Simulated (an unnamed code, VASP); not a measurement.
**One calculation of Si4Ge, two programs**

```xyz
5
Lattice="4.4662 0.0000 0.0000 -2.2331 3.8678 0.0000 0.0000 0.0000 5.0475" Properties=species:S:1:pos:R:3 pbc="T T T"
Si    0.0000    2.5786    1.2456
Si    0.0000    2.5786    3.8019
Si    2.2331    1.2893    3.8019
Si    2.2331    1.2893    1.2456
Ge    0.0000    0.0000    0.0000
```

Alike in both runs: functional PBE; k mesh 4 × 4 × 3; occupations gaussian, width 0.2 eV; no spin polarisation.

The unnamed code relaxed the structure, and its values are those at the end. VASP's run is a single point on that final structure, the one shown.

|  | VASP | unnamed code |
| --- | --- | --- |
| version | VASP 6.6.1 | unnamed code |
| potentials or method | VASP PAW PBE potentials, release 64 (Si, Ge_d) | scalar-relativistic, plane waves, PAW |
| plane-wave cutoff (eV) | 500 | 420 |
| valence electrons in the cell | 30 | 30 |

VASP gave:

```
gap on the k mesh at the Fermi level (eV) : none
pressure (GPa)                            : 0.0
rms of the force components (eV/Å)        : 0.038
```

**Question.** What did the unnamed code give for the same quantities?

**Answer.** gap on the k mesh at the Fermi level (eV): none; pressure (GPa): 0.1; rms of the force components (eV/Å): 0.036.

A gap of «none» marks a metal or a gap that the smearing closes.

The k mesh is coarse, so the values compare programs but aren't converged.

Run times:

|  | unnamed code | VASP |
| --- | --- | --- |
| wall time | 3.2 s | not given |
| run on | 1 thread | 1 core |
| processor | AMD EPYC 9R45 (Zen 5) | Intel Xeon 8259CL |
| launch command | `dft run input.yaml --threads 1 --pin off --max-ram 2560MiB --backend cpu --events-out ev --progress --plain --runs-dir out` | `mpirun -np 1 vasp_std > vasp.out` |

Each time is that of a single run on a host shared with other jobs, which can slow it. The unnamed code's time covers its whole relaxation, of 7 steps. The unnamed code was a development build.
